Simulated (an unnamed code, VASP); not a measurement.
**InGaP2: VASP beside the unnamed code**

```xyz
4
Lattice="4.0424 0.0000 0.0000 0.0000 4.0424 0.0000 0.0000 0.0000 5.7663" Properties=species:S:1:pos:R:3 pbc="T T T"
In    2.0212    2.0212    2.8832
Ga    0.0000    0.0000    0.0000
P     2.0212    0.0000    4.4448
P     0.0000    2.0212    1.3215
```

Alike in both runs: functional PBE; k mesh 8 × 8 × 6; occupations gaussian, width 0.02 eV; no spin polarisation.

The unnamed code relaxed the structure, and its values are those at the end. VASP's run is a single point on that final structure, the one shown.

```csv
,VASP,unnamed code
version,VASP 6.6.1,unnamed code
potentials or method,"VASP PAW PBE potentials, release 64 (In_d, Ga_d, P), cutoff 520 eV","scalar-relativistic, plane waves, PAW"
valence electrons in the cell,36,36
```

|  | VASP | unnamed code | unnamed code less VASP |
| --- | --- | --- | --- |
| gap on the k mesh at the Fermi level (eV) | 0.75 | 0.76 | +0.004 |
| least direct gap on the mesh (eV) | 0.75 | 0.76 | +0.004 |
| pressure (GPa) | 0.0 | 0.0 | +0.04 |

How long it took:

|  | VASP | unnamed code |
| --- | --- | --- |
| wall time | not given | 44 s |
| run on | 1 core | 1 thread |
| processor | Intel Xeon 6975P-C (Granite Rapids) | AMD EPYC 7R43 (Zen 3) |
| launch command | `mpirun -np 1 vasp_std > vasp.out` | `dft run input.yaml --threads 1 --pin off --max-ram 2560MiB --backend cpu --events-out ev --progress --plain --runs-dir out` |

Each time is that of a single run on a host shared with other jobs, which can slow it. The unnamed code's time covers its whole relaxation, of 4 steps. The unnamed code was a development build. These times show the scale of the cost.
